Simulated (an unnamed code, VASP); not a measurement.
## Re: VASP beside the unnamed code

```
Re
1.0
     2.77703    0.00000    0.00000
    -1.38852    2.40498    0.00000
     0.00000    0.00000    4.46472
Re
2
Direct
  0.33333 0.66667 0.25000
  0.66667 0.33333 0.75000
```

Alike in both runs: task single point; functional BLYP; k mesh 21 × 21 × 12; occupations fermi-dirac, width 0.1 eV; no spin polarisation.

```csv
,VASP,unnamed code
version,VASP 6.6.1,unnamed code
potentials or method,"VASP PAW PBE potentials, release 64 (Re_sv_GW)","plane waves (420 eV) with PAW, scalar-relativistic"
plane-wave cutoff (eV),560,420
valence electrons in the cell,30,30
```

|  | VASP | unnamed code | unnamed code less VASP |
| --- | --- | --- | --- |
| pressure (GPa) | 14.7 | 14.6 | -0.14 |
| traceless stress, the component that is largest in VASP (GPa) | 0.24 | 0.31 | +0.077 |

VASP's potentials were made for PBE, not for BLYP.

Neither program's run includes spin-orbit coupling.
